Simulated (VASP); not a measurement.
# Nd2Y2Cl (P4/mmm) in VASP: single point with PBE

Aim: the single point of Nd2Y2Cl with PBE.

All numbers are computed with VASP 6.6.1; they aren't measurements. Logs are shortened: lines on timing, memory, paths and dates and some standing lists are left out, and cuts for length are marked.

## (1) The cell of the first run

The structure is tetragonal, space group P4/mmm (No. 123). The conventional cell has a = 4.267 Å, b = 4.267 Å, c = 9.574 Å, α = 90.00°, β = 90.00°, γ = 90.00°. Within 4.0 Å of Nd (site symmetry mmm) lie 4 Nd at 3.02 Å and 4 Y at 3.61 Å. Within 4.7 Å of Y (site symmetry 4mm) lie 4 Cl at 3.55 Å and 4 Nd at 3.61 Å and 5 Y at 3.74 to 4.27 Å. Within 4.7 Å of Cl (site symmetry 4/mmm) lie 8 Y at 3.55 Å and 4 Cl at 4.27 Å.

The cell was built from a structure type or drawn by symmetry, and may not be a known phase.

## (2) Single point, PBE

INCAR reads:

```
SYSTEM = Nd2Y2Cl
PREC = Accurate
ENCUT = 500
EDIFF = 1E-6
ISMEAR = 0
SIGMA = 0.2
LREAL = .False.
LASPH = .True.
NELM = 200
ALGO = Normal
ISIF = 2
LWAVE = .False.
LCHARG = .True.
GGA = PE
LELF = .True.
LVHAR = .True.
NBANDS = 34
GGA_COMPAT = .False.
LMAXMIX = 6
```

KPOINTS reads:

```
regular mesh
0
Gamma
  4 4 3
  0 0 0
```

POSCAR reads:

```
Nd2Y2Cl
1.0
    4.2668335673      0.0000000000      0.0000000000
    0.0000000000      4.2668335673      0.0000000000
    0.0000000000      0.0000000000      9.5737352908
Nd Y Cl
2 2 1
Direct
    0.5000000000      0.0000000000      0.5000000000
    0.0000000000      0.5000000000      0.5000000000
    0.5000000000      0.5000000000      0.8047992636
    0.5000000000      0.5000000000      0.1952007364
    0.0000000000      0.0000000000      0.0000000000
```

Potentials or basis: VASP PAW PBE potentials, release 64 (Nd_3, Y_sv, Cl), 4f in core.

Started as:

```bash
cat potpaw_PBE.64/Nd_3/POTCAR potpaw_PBE.64/Y_sv/POTCAR potpaw_PBE.64/Cl/POTCAR > POTCAR
mpirun -np 1 vasp_std > vasp.out
```

OUTCAR:

```text
SYSTEM = Nd2Y2Cl
   PREC = Accurate
   ENCUT = 500
   EDIFF = 1E-6
   ISMEAR = 0
   LREAL = .False.
   LASPH = .True.
   NELM = 200
   ISIF = 2
   GGA = PE

 ion  position               nearest neighbor table
   1  0.500  0.000  0.500-   2 3.02   2 3.02   2 3.02   2 3.02   3 3.61   4 3.61   4 3.61   3 3.61

   2  0.000  0.500  0.500-   1 3.02   1 3.02   1 3.02   1 3.02   4 3.61   3 3.61   4 3.61   3 3.61

   3  0.500  0.500  0.805-   1 3.61   2 3.61   1 3.61   2 3.61   4 3.74
   4  0.500  0.500  0.195-   1 3.61   2 3.61   1 3.61   2 3.61   3 3.74
   5  0.000  0.000  0.000-

  LATTYP: Found a simple tetragonal cell.
 ALAT       =     4.2668335673
 C/A-ratio  =     2.2437564390

  Lattice vectors:

 A1 = (   4.2668335673,   0.0000000000,   0.0000000000)
 A2 = (   0.0000000000,   4.2668335673,   0.0000000000)
 A3 = (   0.0000000000,   0.0000000000,   9.5737352908)

Analysis of symmetry for initial positions (statically):
=====================================================================
 Subroutine PRICEL returns:
 Original cell was already a primitive cell.

 Routine SETGRP: Setting up the symmetry group for a
 simple tetragonal supercell.

 Subroutine GETGRP returns: Found 16 space group operations
 (whereof 16 operations were pure point group operations)
 out of a pool of 16 trial point group operations.

The static configuration has the point symmetry D_4h.

Analysis of symmetry for dynamics (positions and initial velocities):
=====================================================================
 Subroutine PRICEL returns:
 Original cell was already a primitive cell.

 Routine SETGRP: Setting up the symmetry group for a
 simple tetragonal supercell.

 Subroutine GETGRP returns: Found 16 space group operations
 (whereof 16 operations were pure point group operations)
 out of a pool of 16 trial point group operations.

The dynamic configuration has the point symmetry D_4h.

 Subroutine INISYM returns: Found 16 space group operations
 (whereof 16 operations are pure point group operations),
 and found     1 'primitive' translations

----------------------------------------------------------------------------------------

                                     Primitive cell

  volume of cell :     174.2982

  direct lattice vectors                    reciprocal lattice vectors
     4.266833567  0.000000000  0.000000000     0.234365832  0.000000000  0.000000000
     0.000000000  4.266833567  0.000000000     0.000000000  0.234365832  0.000000000
     0.000000000  0.000000000  9.573735291     0.000000000  0.000000000  0.104452439

  length of vectors
     4.266833567  4.266833567  9.573735291     0.234365832  0.234365832  0.104452439

  position of ions in fractional coordinates (direct lattice)
     0.500000000  0.000000000  0.500000000
     0.000000000  0.500000000  0.500000000
     0.500000000  0.500000000  0.804799264
     0.500000000  0.500000000  0.195200736
     0.000000000  0.000000000  0.000000000

  ion indices of the primitive-cell ions
   primitive index   ion index
                 1           1
                 2           2
                 3           3
                 4           4
                 5           5

----------------------------------------------------------------------------------------

 KPOINTS: regular mesh

Automatic generation of k-mesh.
 Grid dimensions read from file:
 generate k-points for:    4    4    3

 Generating k-lattice:

  Cartesian coordinates                     Fractional coordinates (reciprocal lattice)
     0.058591458  0.000000000  0.000000000     0.250000000  0.000000000  0.000000000
     0.000000000  0.058591458  0.000000000     0.000000000  0.250000000  0.000000000
     0.000000000  0.000000000  0.034817480     0.000000000  0.000000000  0.333333333

  Length of vectors
     0.058591458  0.058591458  0.034817480

  Shift w.r.t. Gamma in fractional coordinates (k-lattice)
     0.000000000  0.000000000  0.000000000

 Subroutine IBZKPT returns following result:
 ===========================================

 Found     12 irreducible k-points:

 Following reciprocal coordinates:
            Coordinates               Weight
  0.000000  0.000000  0.000000      1.000000
  0.250000  0.000000  0.000000      4.000000
  0.500000  0.000000  0.000000      2.000000
  0.250000  0.250000  0.000000      4.000000
  0.500000  0.250000  0.000000      4.000000
  0.500000  0.500000  0.000000      1.000000
  0.000000  0.000000  0.333333      2.000000
  0.250000  0.000000  0.333333      8.000000
  0.500000  0.000000  0.333333      4.000000
  0.250000  0.250000  0.333333      8.000000
  0.500000  0.250000  0.333333      8.000000
  0.500000  0.500000  0.333333      2.000000
   k-points           NKPTS =     12   k-points in BZ     NKDIM =     12   number of bands    NBANDS=     34
   number of dos      NEDOS =    301   number of ions     NIONS =      5
   total plane-waves  NPLWV =  71680
   dimension x,y,z NGX =    32 NGY =   32 NGZ =   70
   dimension x,y,z NGXF=    64 NGYF=   64 NGZF=  140
   ions per type =               2   2   1
   NGX,Y,Z   is equivalent  to a cutoff of  12.47, 12.47, 12.16 a.u.
   NGXF,Y,Z  is equivalent  to a cutoff of  24.94, 24.94, 24.31 a.u.
 SYSTEM =  Nd2Y2Cl
   PREC   = accura    normal or accurate (medium, high low for compatibility)
   ISTART =      0    job   : 0-new  1-cont  2-samecut
   ICHARG =      2    charge: 1-file 2-atom 10-const
   ISPIN  =      1    spin polarized calculation?
   LNONCOLLINEAR =      F non collinear calculations
   LSORBIT =      F    spin-orbit coupling
   LASPH  =      T    aspherical Exc in radial PAW
   ENCUT  =  500.0 eV  36.75 Ry    6.06 a.u.   7.78  7.78 17.46*2*pi/ulx,y,z
   NELM   =    200;   NELMIN=  2; NELMDL= -5     # of ELM steps
   EDIFF  = 0.1E-05   stopping-criterion for ELM
   LREAL  =      F    real-space projection
   EDIFFG = 0.1E-04   stopping-criterion for IOM
   NSW    =      0    number of steps for IOM
   IBRION =     -1    ionic relax: 0-MD 1-quasi-New 2-CG
   NFREE  =      0    steps in history (QN), initial steepest desc. (CG)
   ISIF   =      2    stress and relaxation
   ISYM   =      2    0-nonsym 1-usesym 2-fastsym
   POTIM  = 0.5000    time-step for ionic-motion
   TEBEG  =    0.0;   TEEND  =   0.0 temperature during run
   PSTRESS=    0.0 pullay stress
   NELECT =      51.0000    total number of electrons
   NUPDOWN=      -1.0000    fix difference up-down
   EMIN   =  10.00;   EMAX   =-10.00  energy-range for DOS
   EFERMI =   0.00;   METHOD = LEGACY
   ISMEAR =     0;   SIGMA  =   0.20  broadening in eV -4-tet -1-fermi 0-gaus
   EFERMI_NEDOS =   21; number of points for ismear=-14 and -15
   IALGO  =     38    algorithm
   IMIX   =      4    mixing-type and parameters
     AMIX     =   0.40;   BMIX     =  1.00
     AMIX_MAG =   1.60;   BMIX_MAG =  1.00
  volume/ion in A,a.u.               =      34.86       235.24
  Fermi-wavevector in a.u.,A,eV,Ry     =   1.086844  2.053838 16.071613  1.181230
  Thomas-Fermi vector in A             =   2.222990
   LORBIT       =      0    0 simple, 1 ext, 2 COOP (PROOUT), +10 PAW based schemes
   GGA     = PE    functional components
   LHFCALC =     F    Hartree Fock is set to
   AEXX    =    0.0000 exact exchange contribution
   IVDW    =     0    specifies the selected vdW correction
   LEPSILON=     F    determine dielectric tensor
   LRPA    =     F    only Hartree local field effects (RPA)
 non-spin polarized calculation
 Gauss-broadening in eV      SIGMA  =   0.20
  energy-cutoff  :      500.00
  volume of cell :      174.30
 maximum number of plane-waves:      4440
 NGX is ok and might be reduce to    32
   NGX = 15   NGY = 15   NGZ = 35

 number of electron      51.0000004 magnetization

 Free energy of the ion-electron system (eV)
  ---------------------------------------------------
  ext. energy  EPLUGINS =         0.00000000
  ---------------------------------------------------
  free energy    TOTEN  =       -23.31124747 eV

  energy without entropy =      -23.14346051  energy(sigma->0) =      -23.22735399

 E-fermi :   2.9764     XC(G=0):  -8.9580

 val. band max:        2.9761037931   @ k =   0.2500   0.2500   0.0000
 cond. band min:       2.9868922004   @ k =   0.2500   0.0000   0.3333
 fundamental gap:      0.0107884073
 Fermi energy:         2.9763951506

 k-point     1 :       0.0000    0.0000    0.0000
  band No.  band energies     occupation
      1     -41.0064      2.00000
      2     -41.0000      2.00000
      3     -34.8270      2.00000
      4     -34.1317      2.00000
      5     -20.9408      2.00000
      6     -20.9408      2.00000
[... 26 lines left out ...]
     33       4.5923      0.00000
     34       4.6457      0.00000

 k-point     2 :       0.2500    0.0000    0.0000
  band No.  band energies     occupation
      1     -41.0054      2.00000
      2     -40.9991      2.00000
      3     -34.7279      2.00000
      4     -34.2363      2.00000
      5     -20.9642      2.00000
      6     -20.9541      2.00000
[... 26 lines left out ...]
     33       4.6478      0.00000
     34       4.7595      0.00000

 k-point     3 :       0.5000    0.0000    0.0000
  band No.  band energies     occupation
      1     -41.0045      2.00000
      2     -40.9982      2.00000
      3     -34.4850      2.00000
      4     -34.4848      2.00000
      5     -20.9873      2.00000
      6     -20.9774      2.00000
[... 26 lines left out ...]
     33       4.7760      0.00000
     34       5.6525      0.00000
[... 260 lines left out ...]
 k-point    11 :       0.5000    0.2500    0.3333
  band No.  band energies     occupation
      1     -41.0035      2.00000
      2     -40.9973      2.00000
      3     -34.4793      2.00000
      4     -34.4792      2.00000
      5     -20.9861      2.00000
      6     -20.9731      2.00000
[... 26 lines left out ...]
     33       4.8143      0.00000
     34       4.9425      0.00000

 k-point    12 :       0.5000    0.5000    0.3333
  band No.  band energies     occupation
      1     -41.0026      2.00000
      2     -40.9964      2.00000
      3     -34.4735      2.00000
      4     -34.4735      2.00000
      5     -20.9830      2.00000
      6     -20.9830      2.00000
[... 26 lines left out ...]
     33       5.3242      0.00000
     34       5.3242      0.00000

------------------------ aborting loop because EDIFF is reached ----------------------------------------

  FORCE on cell =-STRESS in cart. coord.  units (eV):
  Direction    XX          YY          ZZ          XY          YZ          ZX
  --------------------------------------------------------------------------------------
  -------------------------------------------------------------------------------------
  Total        0.0816896      0.0816896     -0.2054809      0.0000000      0.0000000      0.0000000
  in kB        0.7509040      0.7509040     -1.8888140      0.0000000      0.0000000      0.0000000
  external PRESSURE =      -0.1290020 kB  Pullay stress =       0.0000000 kB

 VOLUME and BASIS-vectors are now :
 -----------------------------------------------------------------------------
  energy-cutoff  :      500.00
  volume of cell :      174.30
      direct lattice vectors                 reciprocal lattice vectors
     4.266833567  0.000000000  0.000000000     0.234365832  0.000000000  0.000000000
     0.000000000  4.266833567  0.000000000     0.000000000  0.234365832  0.000000000
     0.000000000  0.000000000  9.573735291     0.000000000  0.000000000  0.104452439

 POSITION                                       TOTAL-FORCE (eV/Angst)
 -----------------------------------------------------------------------------------
      2.13342      0.00000      4.78687         0.000000     -0.000000      0.000000
      0.00000      2.13342      4.78687         0.000000     -0.000000      0.000000
      2.13342      2.13342      7.70494         0.000000      0.000000      0.032820
      2.13342      2.13342      1.86880        -0.000000      0.000000     -0.032820
      0.00000      0.00000      0.00000         0.000000     -0.000000      0.000000
 -----------------------------------------------------------------------------------
    total drift:                                0.000000     -0.000000     -0.000000

  FREE ENERGIE OF THE ION-ELECTRON SYSTEM (eV)
  ---------------------------------------------------
  free  energy   TOTEN  =       -23.3112474729 eV

  energy  without entropy=      -23.1434605066  energy(sigma->0) =      -23.22735399
```

Run time: 45 s. Hardware: 1 thread of Intel Xeon 6975P-C (Granite Rapids), shared host; peak memory 0.29 GiB.

Results:

| Item | Value |
| --- | --- |
| Free energy | -23.3112 eV |
| Pressure | 0.0 GPa |
| Largest force | 0.033 eV/Å |
| Band gap on the k mesh | zero (an odd number of electrons rules out a gap without spin polarisation) |

Forces on the atoms (eV/Å):
```
Nd   0.000  0.000  0.000
Nd   0.000  0.000  0.000
Y    0.000  0.000  0.033
Y    0.000  0.000 -0.033
Cl   0.000  0.000  0.000
```

Caveat: the k points lie up to 0.37 Å⁻¹ apart, too coarse for converged energies and pressures of a metal; spin-orbit coupling is left out, which moves the levels of the heavy elements; the 4f electrons are frozen in the core, so they carry no moment and show no levels; an odd number of electrons without spin polarisation forces a metal; a magnetic or distorted state may lie lower; the run has no spin polarisation.
